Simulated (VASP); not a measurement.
A run of VASP 6.6.1 is set up as follows.

INCAR

```
  ALGO = Normal
  EDIFF = 1E-7
  EDIFFG = -0.01
  ENCUT = 600
  GGA = CA
  GGA_COMPAT = F
  IBRION = 2
  ISIF = 3
  ISMEAR = 0
  LASPH = T
  LCHARG = F
  LREAL = F
  LWAVE = F
  NELM = 120
  NELMIN = 4
  NSW = 60
  PREC = Accurate
  SIGMA = 0.1
```

File KPOINTS:

```
k-points
0
Gamma
  11 11 6
```

File POSCAR:

```
Cu
1.0
    2.5600000000      0.0000000000      0.0000000000
   -1.2800000000      2.2170250337      0.0000000000
    0.0000000000      0.0000000000      4.1804800000
Cu
2
Direct
    0.3333333333      0.6666666667      0.2500000000
    0.6666666667      0.3333333333      0.7500000000
```

Potentials or basis: VASP PAW LDA potentials, release 64 (Cu).

Run with:

```console
$ cat potpaw_LDA.64/Cu/POTCAR > POTCAR
$ mpirun -np 1 vasp_std > vasp.out
```

Estimate the band gap on the k mesh.

zero (bands 11 and 12 overlap by 5.73 eV).

Predict the relaxed cell.

a = 2.482 Å, b = 2.482 Å, c = 4.102 Å, α = 90.00°, β = 90.00°, γ = 120.00°.

Final structure:
```yaml
crystal:
  lattice:
    - [2.48167, 0.00000, 0.00000]
    - [-1.24083, 2.14919, 0.00000]
    - [0.00000, 0.00000, 4.10210]
  atoms:
    - { symbol: Cu, position: [0.33333, 0.66667, 0.25000] }
    - { symbol: Cu, position: [0.66667, 0.33333, 0.75000] }
```

Timing: the LDA cell relaxation behind this (2 atoms in its input) took 99 s of wall time on one MPI rank of Intel Xeon 8481C. The host was shared, so the time is rough.
